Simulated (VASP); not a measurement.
Here is a VASP 6.6.1 calculation.

File INCAR:

```
SYSTEM = MoSeS
PREC     = Accurate       ! precision mode
ENCUT    = 400            ! plane-wave cutoff, eV
EDIFF    = 1E-6           ! SCF threshold, eV
ISMEAR   = 0              ! smearing method
SIGMA    = 0.04           ! smearing width, eV
LREAL    = .FALSE.        ! projectors in reciprocal space
LASPH    = .TRUE.         ! aspherical terms in the spheres
NELM     = 120            ! most SCF steps
ALGO     = Normal         ! electronic algorithm
ISIF     = 2              ! what is computed and relaxed
LWAVE    = .FALSE.        ! write WAVECAR
LCHARG   = .FALSE.        ! write CHGCAR
LDIPOL   = .TRUE.       
IDIPOL   = 3            
DIPOL    = 0.5 0.5 0.367
GGA      = PS             ! functional
NBANDS   = 20             ! bands
GGA_COMPAT= .FALSE.      
NELMDL   = -8
```

Contents of KPOINTS:

```
regular mesh
0
G
  12 12 1
  0 0 0
```

POSCAR

```
MoSeS
1.0
    3.2348855361      0.0000000000      0.0000000000
   -1.6174427680      2.8014930526      0.0000000000
    0.0000000000      0.0000000000     24.6000000000
S Mo Se
1 1 1
Direct
    0.6666666667      0.3333333333      0.3029729266
    0.3333333333      0.6666666667      0.3649206367
    0.6666666667      0.3333333333      0.4336385665
```

Potentials or basis: VASP PAW PBE potentials, release 64 (S, Mo_sv, Se).

Command:

```sh
$ cat potpaw_PBE.64/S/POTCAR potpaw_PBE.64/Mo_sv/POTCAR potpaw_PBE.64/Se/POTCAR > POTCAR
$ mpirun -np 1 vasp_std > vasp.out
```

Question: Estimate the band gap on the k mesh.

Answer: 1.60 eV.

Question: What does it give for the largest force?

Answer: 0.169 eV/Å.

Forces on the atoms (eV/Å):
```
S    0.000  0.000  0.169
Mo   0.000  0.000 -0.125
Se   0.000  0.000 -0.044
```

Caveat: the PAW data sets were made with another functional, which shifts forces and pressure a little.

Cost: the PBEsol single point behind this (3 atoms in its input) took 1.7 min of wall time on one MPI rank of Intel Xeon 8481C. The host was shared, so the time is rough.
